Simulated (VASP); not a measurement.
Here is a VASP 6.6.1 calculation.

The input INCAR:

```
SYSTEM = Mg4O
PREC = Accurate
ENCUT = 520
EDIFF = 1E-7
ISMEAR = 0
SIGMA = 0.1
LREAL = .False.
LASPH = .True.
NELM = 60
ALGO = Normal
ISIF = 2
LWAVE = .False.
LCHARG = .False.
LDIPOL = .True.
IDIPOL = 3
DIPOL = 0.5 0.5 0.322
NBANDS = 15
```

Contents of KPOINTS:

```
Automatic mesh
0
Gamma
  8 5 1
  0 0 0
```

File POSCAR:

```
Mg4O
1.0
    3.1466128697      0.0000000000      0.0000000000
    0.0000000000      5.0388886589      0.0000000000
    0.0000000000      0.0000000000     20.5846139733
Mg O
4 1
Direct
    0.0000000000      0.7500000000      0.1943198937
    0.5000000000      0.2500000000      0.2384474589
    0.5000000000      0.7500000000      0.3306067122
    0.0000000000      0.2500000000      0.3684603453
    0.0000000000      0.2500000000      0.4767936861
```

Potentials or basis: VASP PAW LDA potentials, release 64 (Mg, O).

Launch:

```bash
$ cat potpaw_LDA.64/Mg/POTCAR potpaw_LDA.64/O/POTCAR > POTCAR
$ mpirun -np 1 vasp_std > vasp.out
```

Q: What does it give for the band gap on the k mesh?

A: Zero (bands 7 and 8 overlap by 0.28 eV).

Q: Estimate the largest force.

A: 2.924 eV/Å.

Forces in eV/Å, atoms in the order of the input:
```
Mg   0.000  0.000  0.278
Mg   0.000  0.000  0.008
Mg   0.000  0.000  0.068
Mg   0.000  0.000  2.570
O    0.000  0.000 -2.924
```

The LDA single point behind this (5 atoms in its input) took 2.1 min of wall time on one MPI rank of Intel Xeon 8481C. The host was shared with other jobs, which can slow a run.
